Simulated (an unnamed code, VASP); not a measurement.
## One calculation of Zn, two programs

```
Zn
1.0
    -1.44352    1.44352    1.44352
     1.44352   -1.44352    1.44352
     1.44352    1.44352   -1.44352
Zn
1
Direct
  0.00000 0.00000 0.00000
```

Alike in both runs: task single point; functional LDA; k mesh 16 × 16 × 16; occupations fermi-dirac, width 0.1 eV; no spin polarisation.

|  | VASP | unnamed code |
| --- | --- | --- |
| version | VASP 6.6.1 | unnamed code |
| potentials or method | VASP PAW LDA potentials, release 64 (Zn), cutoff 520 eV | plane waves (420 eV) with PAW, scalar-relativistic |
| valence electrons in the cell | 12 | 12 |

|  | VASP | unnamed code | unnamed code less VASP |
| --- | --- | --- | --- |
| pressure (GPa) | 18.3 | 17.2 | -1.09 |

LDA's correlation is that of Perdew and Zunger in VASP and of Perdew and Wang (1992) in the unnamed code.
